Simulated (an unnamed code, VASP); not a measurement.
Sr2Ca in VASP and in the unnamed code

```
CELL_PARAMETERS angstrom
3.42289 0.00000 0.00000
0.00000 3.42289 0.00000
0.00000 0.00000 6.40966
ATOMIC_POSITIONS crystal
Sr 0.50000 0.50000 0.22074
Sr 0.50000 0.50000 0.76252
Ca 0.00000 0.00000 0.01673
```

Alike in both runs: task relaxation of cell and atoms; functional PBE; k mesh 6 × 6 × 4; occupations gaussian, width 0.1 eV; no spin polarisation.

```csv
,VASP,unnamed code
version,VASP 6.6.1,unnamed code
potentials or method,"VASP PAW PBE potentials, release 64 (Sr_sv, Ca_sv), cutoff 600 eV","scalar-relativistic, plane waves, PAW"
valence electrons in the cell,30,30
```

The unnamed code gave:

| Item | Value |
| --- | --- |
| gap on the k mesh at the Fermi level, each at its own relaxed structure (eV) | none |
| relaxed volume (Å³/atom) | 52.47 |
| relaxed cell length with the largest relative difference (Å) | 3.978 |

What did VASP give for the same quantities?

gap on the k mesh at the Fermi level, each at its own relaxed structure (eV): none; relaxed volume (Å³/atom): 52.07; relaxed cell length with the largest relative difference (Å): 3.951.

A gap of «none» marks a metal or a gap that the smearing closes.

Noted on VASP's run: the volume moved by over 15 %.

Cost of the runs:

|  | VASP | unnamed code |
| --- | --- | --- |
| wall time | not given | 114 s |
| run on | 1 core | 1 thread |
| processor | Intel Xeon Platinum 8488C (Sapphire Rapids) | Arm Neoverse V1 |
| launch command | `mpirun -np 1 vasp_std > vasp.out` | `dft run input.yaml --threads 1 --pin off --max-ram 2560MiB --backend cpu --events-out ev --progress --plain --runs-dir out` |

Each time is that of a single run on a host shared with other jobs, which can slow it. The unnamed code's time covers its whole relaxation, of 18 steps. The unnamed code was a development build.
